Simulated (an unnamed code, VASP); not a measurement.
## Zr3TiGe8 in VASP and in the unnamed code

```
CELL_PARAMETERS angstrom
-0.00001 -0.00026 5.21378
4.47958 -4.57462 -0.00020
4.47987 4.57496 0.00006
ATOMIC_POSITIONS crystal
Zr 0.00001 0.00000 0.00000
Zr 0.24863 0.50001 0.00001
Zr 0.75140 0.00000 0.50001
Ti 0.50003 0.49999 0.49999
Ge 0.50000 0.83433 0.83430
Ge 0.99995 0.33997 0.33993
Ge 0.49997 0.16568 0.16570
Ge 0.00003 0.66002 0.66005
Ge 0.74508 0.65914 0.16923
Ge 0.25491 0.16922 0.65910
Ge 0.74508 0.34089 0.83079
Ge 0.25490 0.83075 0.34089
```

Change from the starting cell: cell x1, atoms moved at random (sigma 0.1 Å) and cell strained at random (1.5 %), then relaxed without symmetry.

Alike in both runs: functional PBE; k mesh 4 × 4 × 4; occupations gaussian, width 0.2 eV; no spin polarisation.

The unnamed code relaxed the structure, and its values are those at the end. VASP's run is a single point on that final structure, the one shown.

|  | VASP | unnamed code |
| --- | --- | --- |
| version | VASP 6.6.1 | unnamed code |
| potentials or method | VASP PAW PBE potentials, release 64 (Zr_sv, Ti_sv, Ge_d) | scalar-relativistic, plane waves, PAW |
| plane-wave cutoff (eV) | 520 | 420 |
| valence electrons in the cell | 160 | 160 |

```csv
,VASP,unnamed code,unnamed code less VASP
gap on the k mesh at the Fermi level (eV),none,none,-
pressure (GPa),0.1,0.0,-0.10
```

A gap of «none» marks a metal or a gap that the smearing closes.

How long it took:

|  | VASP | unnamed code |
| --- | --- | --- |
| wall time | not given | 289 s |
| run on | 1 core | 4 threads |
| processor | Intel Xeon Platinum 8488C (Sapphire Rapids) | Arm Neoverse N1 |
| launch command | `mpirun -np 1 vasp_std > vasp.out` | `dft run input.yaml --threads 4 --pin off --max-ram 8192MiB --backend cpu --events-out ev --progress --plain --runs-dir out` |

Each run was timed once on a shared host, so it is rough. The unnamed code's time covers its whole relaxation, of 7 steps. The unnamed code was a development build. These times show the scale of the cost.
